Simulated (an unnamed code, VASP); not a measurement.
**Two plane-wave programs on Cs**

```
Cs
1.0
    -2.75008    2.91508    4.09724
     2.75008   -2.91508    4.09724
     2.75008    2.91508   -4.09724
Cs
1
Direct
  0.00000 0.00000 0.00000
```

Change from the starting cell: strain +0.0600 x Voigt [0, 1, 0, 0, 0, 0], atoms carried along.

Alike in both runs: task single point; functional LDA; k mesh 12 × 12 × 12; occupations gaussian, width 0.15 eV; no spin polarisation.

```csv
,VASP,unnamed code
version,VASP 6.6.1,unnamed code
potentials or method,"VASP PAW LDA potentials, release 64 (Cs_sv)","scalar-relativistic, plane waves, PAW"
plane-wave cutoff (eV),520,420
valence electrons in the cell,9,9
```

The unnamed code gave:

- gap on the k mesh at the Fermi level (eV): none
- pressure (GPa): -0.4

Which values does VASP return?

gap on the k mesh at the Fermi level (eV): none; pressure (GPa): -0.5.

LDA's correlation is that of Perdew and Zunger in VASP and of Perdew and Wang (1992) in the unnamed code. A gap of «none» marks a metal or a gap that the smearing closes.

Spin-orbit coupling is off throughout.
